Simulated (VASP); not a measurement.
Input of a VASP 6.6.1 run:

Contents of INCAR:

```
ALGO = Normal
EDIFF = 1E-6
ENCUT = 520
GGA = PE
ISIF = 2
ISMEAR = -1
LASPH = True
LCHARG = False
LREAL = False
LWAVE = False
NBANDS = 14
NELM = 80
PREC = Accurate
SIGMA = 0.02
```

KPOINTS

```
k-points
0
Gamma
  6 6 6
```

POSCAR

```
NaI
1.0
    0.0000000000      3.2650000000      3.2650000000
    3.2650000000      0.0000000000      3.2650000000
    3.2650000000      3.2650000000      0.0000000000
Na I
1 1
Direct
    0.0000000000      0.0000000000      0.0000000000
    0.5000000000      0.5000000000      0.5000000000
```

Potentials or basis: VASP PAW PBE potentials, release 64 (Na_pv, I).

The run is started by

```console
$ cat potpaw_PBE.64/Na_pv/POTCAR potpaw_PBE.64/I/POTCAR > POTCAR
$ mpirun -np 1 vasp_std > vasp.out
```

Problem. Estimate the band gap on the k mesh.

Solution. 3.57 eV.

Problem. What does it give for the pressure?

Solution. 0.0 GPa.

Caveat: spin-orbit coupling is left out, which moves the levels of the heavy elements.

Timing: the PBE single point behind this (2 atoms in its input) took 6.6 s on one MPI rank of Intel Xeon 6975P-C (Granite Rapids). The host was shared, so the time is rough.
